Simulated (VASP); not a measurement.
Set up this calculation in VASP 6.6.1, as the native input.

- Task: single point
- Functional: PBE
- Potentials or basis: VASP PAW PBE potentials, release 64 (Sc_sv, Sn_d, Se)
- Cutoff: 520 eV
- k mesh: 3 × 3 × 3
- Occupations: gaussian, width 0.15 eV
- Spin: no spin polarisation
- Dipole correction: no
- Further INCAR settings: ALGO = Normal; EDIFF = 1e-06; NBANDS = 43

The structure of Sc2SnSe5 lies in POSCAR:

```
Sc2SnSe5
1.0
   -1.9370729639      3.5205176709      6.9524506122
    1.9370729639     -3.5205176709      6.9524506122
    1.9370729639      3.5205176709     -6.9524506122
Sc Sn Se
2 1 5
Direct
    0.6903951828      0.1903951828      0.5000000000
    0.3096048172      0.8096048172      0.5000000000
    0.0000000000      0.0000000000      0.0000000000
    0.5000000000      0.0000000000      0.5000000000
    0.9129478233      0.6471447411      0.2658030822
    0.6186583412      0.3528552589      0.2658030822
    0.3813416588      0.6471447411      0.7341969178
    0.0870521767      0.3528552589      0.7341969178
```

The cell was generated, and may not be a known phase.

The input as run:

INCAR

```
SYSTEM = Sc2SnSe5
PREC = Accurate
ENCUT = 520
EDIFF = 1E-6
ISMEAR = 0
SIGMA = 0.15
LREAL = .False.
LASPH = .True.
NELM = 80
ALGO = Normal
ISIF = 2
LWAVE = .False.
LCHARG = .False.
GGA = PE
NBANDS = 43
```

KPOINTS

```
regular mesh
0
Gamma
  3 3 3
  0 0 0
```

Potentials or basis: VASP PAW PBE potentials, release 64 (Sc_sv, Sn_d, Se).

Run with:

```bash
$ cat potpaw_PBE.64/Sc_sv/POTCAR potpaw_PBE.64/Sn_d/POTCAR potpaw_PBE.64/Se/POTCAR > POTCAR
$ mpirun -np 1 vasp_std > vasp.out
```

It gave:

The pressure is 0.1 GPa. The largest force is 0.033 eV/Å and the band gap on the k mesh is zero (bands 33 and 34 overlap by 0.49 eV).

Caveat: the k points lie up to 0.56 Å⁻¹ apart; semilocal functionals underestimate gaps, and a narrow one can read as zero; spin-orbit coupling is left out, which moves the levels of the heavy elements.

Wall time 3.1 min on 1 thread of AMD EPYC (Zen 3), with other jobs on the host, peak memory 0.48 GiB.
